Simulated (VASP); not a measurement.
# Zn16O16F (a cell with a defect) in VASP: a series of runs

Zn16O16F (a cell with a defect) is run at these levels: PBEsol, r2SCAN; tasks: single point.

All numbers are computed with VASP 6.6.1; they aren't measurements. Logs are shortened: lines on timing, memory, paths and dates and some standing lists are left out, and cuts for length are marked.

### Step 1. The cell of the first run

The cell holds a defect, 33 atoms: a = 6.460 Å, b = 6.460 Å, c = 10.429 Å, α = 90.00°, β = 90.00°, γ = 120.00°.

### Step 2. Single point, PBEsol

File INCAR:

```
SYSTEM = Zn16O16F
PREC = Accurate
ENCUT = 520
EDIFF = 1E-6
ISMEAR = -1
SIGMA = 0.05
LREAL = Auto
LASPH = .True.
NELM = 120
ALGO = Normal
ISIF = 2
LWAVE = .False.
LCHARG = .False.
GGA = PS
NBANDS = 170
NELECT = 296.0
ISYM = 0
GGA_COMPAT = .False.
```

File KPOINTS:

```
Automatic mesh
0
Gamma
  1 1 1
  0.25 0.25 0.25
```

File POSCAR:

```
Zn16O16F
1.0
    6.4598480000      0.0000000000      0.0000000000
   -3.2299240000      5.5943930000      0.0000000000
    0.0000000000      0.0000000000     10.4290380000
Zn O F
16 16 1
Direct
    0.3330690000      0.1591580000      0.2464170000
    0.3383150000      0.1730270000      0.7444740000
    0.3334470000      0.6659690000      0.2470130000
    0.3372430000      0.6623020000      0.7454230000
    0.8354680000      0.1636300000      0.2506560000
    0.8336660000      0.1656390000      0.7667450000
    0.8400890000      0.6658280000      0.2464240000
    0.8272390000      0.6618860000      0.7443990000
    0.1684630000      0.3347630000      0.5009820000
    0.1689610000      0.3378920000      0.0001000000
    0.1657760000      0.8336460000      0.4995280000
    0.1640650000      0.8359840000      0.9916890000
    0.6649680000      0.3341930000      0.4992070000
    0.6625410000      0.3373480000      0.0003070000
    0.6644340000      0.8307090000      0.5007810000
    0.6622820000      0.8308560000      0.0000440000
    0.1680020000      0.3311750000      0.1895180000
    0.1486080000      0.3237490000      0.7021410000
    0.1682460000      0.8310930000      0.1802800000
    0.1669380000      0.8332490000      0.6909790000
    0.6680990000      0.3308860000      0.1892800000
    0.6765130000      0.3238000000      0.6996700000
    0.6683350000      0.8311670000      0.1895180000
    0.6757910000      0.8508810000      0.7021180000
    0.3268830000      0.1535400000      0.4307490000
    0.3331800000      0.1702060000      0.9383810000
    0.3266370000      0.6727270000      0.4316650000
    0.3325040000      0.6675990000      0.9395510000
    0.8339930000      0.1655040000      0.4409880000
    0.8319220000      0.1679840000      0.9551010000
    0.8458430000      0.6725030000      0.4308130000
    0.8298720000      0.6665130000      0.9383370000
    0.4993270000      0.4999180000      0.5770630000
```

Potentials or basis: VASP PAW PBE potentials, release 64 (Zn, O, F).

Launch:

```
$ cat potpaw_PBE.64/Zn/POTCAR potpaw_PBE.64/O/POTCAR potpaw_PBE.64/F/POTCAR > POTCAR
$ mpirun -np 1 vasp_std > vasp.out
```

OUTCAR:

```text
SYSTEM = Zn16O16F
   PREC = Accurate
   ENCUT = 520
   EDIFF = 1E-6
   ISMEAR = -1
   LREAL = Auto
   LASPH = .True.
   NELM = 120
   ISIF = 2
   GGA = PS
   NELECT = 296.0
   ISYM = 0

 ion  position               nearest neighbor table
   1  0.333  0.159  0.246-  25 1.92  19 1.96  21 1.97  17 1.98
   2  0.338  0.173  0.744-  22 1.95  18 1.96  20 1.98  26 2.02
   3  0.333  0.666  0.247-  27 1.93  17 1.97  23 1.97  19 1.97
   4  0.337  0.662  0.745-  18 1.95  24 1.95  20 1.99  28 2.03
   5  0.835  0.164  0.251-  23 1.97  17 1.97  21 1.98  29 1.99
   6  0.834  0.166  0.767-  24 1.89  18 1.89  22 1.90  30 1.96
   7  0.840  0.666  0.246-  31 1.92  19 1.96  21 1.97  23 1.98
   8  0.827  0.662  0.744-  22 1.95  24 1.96  20 1.98  32 2.02
   9  0.168  0.335  0.501-  29 1.97  33 2.01  27 2.03  25 2.04  18 2.10
  10  0.169  0.338  0.000-  30 1.94  28 1.95  26 1.97  17 1.98
  11  0.166  0.834  0.500-  31 1.93  25 1.93  27 1.93  20 2.00
  12  0.164  0.836  0.992-  32 1.95  26 1.95  28 1.96  19 1.97
  13  0.665  0.334  0.499-  29 1.98  25 2.02  33 2.02  31 2.02  22 2.09
  14  0.663  0.337  0.000-  32 1.95  26 1.95  30 1.95  21 1.97
  15  0.664  0.831  0.501-  29 1.97  33 2.01  27 2.02  31 2.04  24 2.10
  16  0.662  0.831  0.000-  30 1.94  28 1.95  32 1.97  23 1.98
  17  0.168  0.331  0.190-   5 1.97   3 1.97  10 1.98   1 1.98
  18  0.149  0.324  0.702-   6 1.89   4 1.95   2 1.96   9 2.10
  19  0.168  0.831  0.180-   1 1.96   7 1.96  12 1.97   3 1.97
  20  0.167  0.833  0.691-   8 1.98   2 1.98   4 1.99  11 2.00
  21  0.668  0.331  0.189-   7 1.97   1 1.97  14 1.97   5 1.98
[... 9 lines left out ...]
  31  0.846  0.673  0.431-   7 1.92  11 1.93  13 2.02  15 2.04
  32  0.830  0.667  0.938-  12 1.95  14 1.95  16 1.97   8 2.02
  33  0.499  0.500  0.577-   9 2.01  15 2.01  13 2.02

IMPORTANT INFORMATION: All symmetrisations will be switched off!
NOSYMM: (Re-)initialisation of all symmetry stuff for point group C_1.

----------------------------------------------------------------------------------------

                                     Primitive cell

  volume of cell :     376.8943

  direct lattice vectors                    reciprocal lattice vectors
     6.459848000  0.000000000  0.000000000     0.154802404  0.089375201  0.000000000
    -3.229924000  5.594393000  0.000000000     0.000000000  0.178750402  0.000000000
     0.000000000  0.000000000 10.429038000     0.000000000  0.000000000  0.095886121

  length of vectors
     6.459848000  6.459848457 10.429038000     0.178750415  0.178750402  0.095886121

  position of ions in fractional coordinates (direct lattice)
     0.333069000  0.159158000  0.246417000
     0.338315000  0.173027000  0.744474000
     0.333447000  0.665969000  0.247013000
[... 126 lines left out ...]
   ISYM   =      0    0-nonsym 1-usesym 2-fastsym
   POTIM  = 0.5000    time-step for ionic-motion
   TEBEG  =    0.0;   TEEND  =   0.0 temperature during run
   PSTRESS=    0.0 pullay stress
   NELECT =     296.0000    total number of electrons
   NUPDOWN=      -1.0000    fix difference up-down
   EMIN   =  10.00;   EMAX   =-10.00  energy-range for DOS
   EFERMI =   0.00;   METHOD = LEGACY
   ISMEAR =    -1;   SIGMA  =   0.05  broadening in eV -4-tet -1-fermi 0-gaus
   EFERMI_NEDOS =   21; number of points for ismear=-14 and -15
   IALGO  =     38    algorithm
   IMIX   =      4    mixing-type and parameters
     AMIX     =   0.40;   BMIX     =  1.00
     AMIX_MAG =   1.60;   BMIX_MAG =  1.00
  volume/ion in A,a.u.               =      11.42        77.07
  Fermi-wavevector in a.u.,A,eV,Ry     =   1.510424  2.854288 31.040071  2.281381
  Thomas-Fermi vector in A             =   2.620616
   LORBIT       =      0    0 simple, 1 ext, 2 COOP (PROOUT), +10 PAW based schemes
   GGA     = PS    functional components
   LHFCALC =     F    Hartree Fock is set to
   AEXX    =    0.0000 exact exchange contribution
   IVDW    =     0    specifies the selected vdW correction
   LEPSILON=     F    determine dielectric tensor
   LRPA    =     F    only Hartree local field effects (RPA)
 non-spin polarized calculation
  energy-cutoff  :      520.00
  volume of cell :      376.89
 maximum number of plane-waves:     10170
   NGX = 25   NGY = 25   NGZ = 39

 number of electron     296.0000043 magnetization

 Free energy of the ion-electron system (eV)
  ---------------------------------------------------
  ext. energy  EPLUGINS =         0.00000000
  ---------------------------------------------------
  free energy    TOTEN  =      -157.43851012 eV

  energy without entropy =     -157.43851012  energy(sigma->0) =     -157.43851012

 E-fermi :   2.2650     XC(G=0): -11.4129

 val. band max:        1.0570299668   @ k =   0.5000  -0.2500   0.2500
 cond. band min:       4.3202169428   @ k =   0.5000   0.2500   0.2500
 fundamental gap:      3.2631869760
 Fermi energy:         2.2650010696

 k-point     1 :       0.2500    0.2500    0.2500
  band No.  band energies     occupation
      1     -21.0144      2.00000
      2     -16.7258      2.00000
      3     -16.5071      2.00000
      4     -16.4727      2.00000
      5     -16.4387      2.00000
      6     -16.2936      2.00000
[... 967 lines left out ...]
    159       8.2423      0.00000
    160       8.3712      0.00000
 [bands above 160 left out]

------------------------ aborting loop because EDIFF is reached ----------------------------------------

  FORCE on cell =-STRESS in cart. coord.  units (eV):
  Direction    XX          YY          ZZ          XY          YZ          ZX
  --------------------------------------------------------------------------------------
  -------------------------------------------------------------------------------------
  Total       15.2319087     15.9509535     17.7248193      0.6349277     -0.0001671      0.0313963
  in kB       64.7508376     67.8074964     75.3481991      2.6990772     -0.0007105      0.1334655
  external PRESSURE =      69.3021777 kB  Pullay stress =       0.0000000 kB

 VOLUME and BASIS-vectors are now :
 -----------------------------------------------------------------------------
  energy-cutoff  :      520.00
  volume of cell :      376.89
      direct lattice vectors                 reciprocal lattice vectors
     6.459848000  0.000000000  0.000000000     0.154802404  0.089375201  0.000000000
    -3.229924000  5.594393000  0.000000000     0.000000000  0.178750402  0.000000000
     0.000000000  0.000000000 10.429038000     0.000000000  0.000000000  0.095886121

 POSITION                                       TOTAL-FORCE (eV/Angst)
 -----------------------------------------------------------------------------------
      1.63751      0.89039      2.56989        -0.061061      0.040155     -0.016741
      1.62660      0.96798      7.76415        -0.049602      0.033475      0.001166
      0.00299      3.72569      2.57611        -0.058092      0.036239      0.002409
      0.03935      3.70518      7.77404        -0.043319      0.025131      0.000881
      4.86848      0.91541      2.61410        -0.052749      0.033980      0.015826
      4.85035      0.92665      7.99641        -0.084000      0.057853      0.041439
[... 25 lines left out ...]
      3.20806      3.72874      9.78595        -0.034228      0.035147      0.000600
      1.61088      2.79674      6.01821         0.027123     -0.013145      0.075336
 -----------------------------------------------------------------------------------
    total drift:                               -0.010215      0.013672     -0.008604

  FREE ENERGIE OF THE ION-ELECTRON SYSTEM (eV)
  ---------------------------------------------------
  free  energy   TOTEN  =      -157.4385101226 eV

  energy  without entropy=     -157.4385101225  energy(sigma->0) =     -157.43851012
```

stdout:

```text
POSCAR found type information on POSCAR ZnO F
 POSCAR found :  3 types and      33 ions
 scaLAPACK will be used
 -----------------------------------------------------------------------------
|                                                                             |
|                                                                             |
|     You enforced a specific xc type in the INCAR file but a different       |
|     I HOPE YOU KNOW WHAT YOU ARE DOING!                                     |
|                                                                             |
 -----------------------------------------------------------------------------

 LDA part: xc-table for (Slater+PW92), standard interpolation
 POSCAR, INCAR and KPOINTS ok, starting setup
 FFT: planning ... GRIDC
 FFT: planning ... GRID_SOFT
 FFT: planning ... GRID
 WAVECAR not read
 entering main loop
 the old and the new charge density differ
 old charge density:   295.00000 new  296.00000
    0.418E+01
```

Wall time 14 min (1 thread of Intel Xeon Platinum 8375C at 2.90GHz (Ice Lake), shared host); peak memory 0.57 GiB.

Results:

```yaml
Free_energy: -157.4385 eV
Largest_force: 0.110 eV/Å
```

Forces in eV/Å, atoms in the order of the input:
```
Zn  -0.061  0.040 -0.017
Zn  -0.050  0.033  0.001
Zn  -0.058  0.036  0.002
Zn  -0.043  0.025  0.001
Zn  -0.053  0.034  0.016
Zn  -0.084  0.058  0.041
Zn  -0.063  0.038 -0.012
Zn  -0.056  0.025  0.004
Zn   0.000 -0.047 -0.005
Zn   0.074 -0.054  0.012
Zn   0.046 -0.027  0.030
Zn   0.069 -0.039  0.002
Zn   0.067 -0.032  0.017
Zn   0.061 -0.042 -0.006
Zn   0.045  0.031  0.003
Zn   0.081 -0.037  0.015
O    0.031 -0.007 -0.028
O    0.059  0.010 -0.064
O    0.030 -0.020 -0.016
O    0.043 -0.025  0.010
O    0.022 -0.010  0.016
O    0.056 -0.043  0.039
O    0.017 -0.023 -0.029
O    0.022 -0.061 -0.073
O   -0.018  0.039  0.044
O   -0.035  0.010  0.001
O   -0.041  0.021 -0.042
O   -0.031  0.017 -0.077
O   -0.052  0.023  0.001
O   -0.031  0.012  0.002
O   -0.040 -0.009  0.036
O   -0.034  0.035  0.001
F    0.027 -0.013  0.075
```

Levels at points of the mesh, in eV from the Fermi level:
| k point | band 145 | band 146 | band 147 | band 148 | band 149 | band 150 | band 151 | band 152 |
| --- | --- | --- | --- | --- | --- | --- | --- | --- |
| (0.25, 0.25, 0.25) | -1.45 | -1.37 | -1.27 | -1.21 | 2.06 | 2.95 | 3.45 | 3.48 |

Caveat: the k points lie up to 0.56 Å⁻¹ apart; the cell carries a net charge on a neutralising background, which shifts energy and pressure; the cell is charged against a uniform background, so pressure and absolute levels hang on convention; the PAW data sets were made with another functional, which shifts forces and pressure a little.

### Step 3. Single point, r2SCAN

POSCAR is that of step 2.

File INCAR.step1:

```
PREC     = Accurate       # precision mode
ENCUT    = 580            # plane-wave cutoff, eV
ISMEAR   = -1             # smearing method
SIGMA    = 0.05           # smearing width, eV
LREAL    = Auto         
LASPH    = T              # aspherical terms in the spheres
NELM     = 120            # most SCF steps
NELECT   = 296.0        
ISYM     = 0            
NBANDS   = 170            # bands
GGA      = PE             # functional
ALGO     = Normal         # electronic algorithm
EDIFF    = 1E-5           # SCF threshold, eV
LWAVE    = T              # write WAVECAR
LCHARG   = F              # write CHGCAR
GGA_COMPAT= F
```

File INCAR.step2:

```
PREC     = Accurate       # precision mode
ENCUT    = 580            # plane-wave cutoff, eV
EDIFF    = 1E-6           # SCF threshold, eV
ISMEAR   = -1             # smearing method
SIGMA    = 0.05           # smearing width, eV
LREAL    = Auto         
LASPH    = T              # aspherical terms in the spheres
NELM     = 120            # most SCF steps
ALGO     = Normal         # electronic algorithm
ISIF     = 2              # what is computed and relaxed
LWAVE    = F              # write WAVECAR
LCHARG   = F              # write CHGCAR
METAGGA  = R2SCAN         # meta-GGA
LMIXTAU  = T            
NELECT   = 296.0        
ISYM     = 0            
NBANDS   = 170            # bands
ISTART   = 1            
GGA_COMPAT= F
```

KPOINTS is that of step 2.

Potentials or basis: VASP PAW PBE potentials, release 64 (Zn, O, F).

Launch:

```
$ cat potpaw_PBE.64/Zn/POTCAR potpaw_PBE.64/O/POTCAR potpaw_PBE.64/F/POTCAR > POTCAR
$ cp INCAR.step1 INCAR
$ mpirun -np 1 vasp_std > vasp.out
$ cp INCAR.step2 INCAR
$ mpirun -np 1 vasp_std > vasp.out
```

It took 80 min on 1 thread of Intel Xeon Platinum 8375C at 2.90GHz (Ice Lake), shared host; peak memory 0.74 GiB.

The run converged. Its results:

| Property | Result |
| --- | --- |
| Free energy | -294.0144 eV |
| Largest force | 0.128 eV/Å |

Forces in eV/Å, atoms in the order of the input:
```
Zn  -0.065  0.053 -0.006
Zn  -0.070  0.047 -0.020
Zn  -0.058  0.036 -0.012
Zn  -0.045  0.030 -0.033
Zn  -0.032  0.034  0.025
Zn  -0.076  0.053  0.020
Zn  -0.080  0.030 -0.004
Zn  -0.082  0.032 -0.015
Zn   0.065 -0.016  0.023
Zn   0.072 -0.055  0.030
Zn   0.041 -0.023  0.051
Zn   0.066 -0.038 -0.019
Zn   0.004  0.008  0.051
Zn   0.092 -0.059  0.005
Zn   0.056 -0.045  0.026
Zn   0.081 -0.038  0.034
O    0.039 -0.009 -0.026
O    0.034 -0.005 -0.036
O    0.033 -0.023 -0.030
O    0.046 -0.026  0.001
O    0.025 -0.012  0.022
O    0.088 -0.061  0.070
O    0.020 -0.029 -0.028
O    0.024 -0.034 -0.047
O   -0.018  0.009  0.022
O   -0.038  0.015  0.010
O   -0.071  0.039 -0.076
O   -0.033  0.018 -0.077
O   -0.055  0.023 -0.013
O   -0.035  0.014  0.011
O   -0.015  0.007  0.013
O   -0.040  0.036  0.010
F    0.026 -0.012  0.017
```

Levels at points of the mesh, in eV from the Fermi level:
| k point | band 146 | band 147 | band 148 | band 149 | band 150 | band 151 |
| --- | --- | --- | --- | --- | --- | --- |
| (0.25, 0.25, 0.25) | -1.47 | -1.37 | -1.32 | 2.50 | 3.42 | 3.95 |

Caveat: the k points lie up to 0.56 Å⁻¹ apart; the cell carries a net charge on a neutralising background, which shifts energy and pressure; the cell is charged against a uniform background, so pressure and absolute levels hang on convention; the PAW data sets were made with another functional, which shifts forces and pressure a little.
